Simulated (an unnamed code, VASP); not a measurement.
**Two plane-wave programs on Ba2CdB2**

```xyz
5
Lattice="3.2715 -4.8991 0.0000 3.2715 4.8991 0.0000 0.0000 0.0000 6.5961" Properties=species:S:1:pos:R:3 pbc="T T T"
Ba    3.2715    0.0000    0.0000
Ba    0.0000    0.0000    3.2980
Cd    3.2715    0.0000    3.2980
B     3.2715    2.1263    3.2980
B     3.2715   -2.1263    3.2980
```

Alike in both runs: functional PBE; k mesh 4 × 4 × 4; occupations gaussian, width 0.1 eV; no spin polarisation.

The unnamed code relaxed the structure, and its values are those at the end. VASP's run is a single point on that final structure, the one shown.

|  | VASP | unnamed code |
| --- | --- | --- |
| version | VASP 6.6.1 | unnamed code |
| potentials or method | VASP PAW PBE potentials, release 64 (Ba_sv, Cd, B) | scalar-relativistic, plane waves, PAW |
| plane-wave cutoff (eV) | 520 | 420 |
| valence electrons in the cell | 38 | 46 |

|  | VASP | unnamed code | unnamed code less VASP |
| --- | --- | --- | --- |
| gap on the k mesh at the Fermi level (eV) | none | none | - |
| pressure (GPa) | 0.3 | 0.1 | -0.21 |
| rms of the force components (eV/Å) | 0.003 | 0.012 | +0.0088 |

A gap of «none» marks a metal or a gap that the smearing closes. VASP's potentials hold 38 valence electrons a cell and the unnamed code's 46, so a difference there can come from the potentials and not from the codes.

Spin-orbit coupling is off throughout.

Run times:

- unnamed code: 40 s of wall time on 1 thread of an Intel Xeon 6975P-C (Granite Rapids), started by `dft run input.yaml --threads 1 --pin off --max-ram 2560MiB --backend cpu --events-out ev --progress --plain --runs-dir out`.

Each run was timed once on a host shared with other jobs, which can slow it. The unnamed code's time covers its whole relaxation, of 12 steps. The unnamed code was a development build. These times show the scale of the cost.
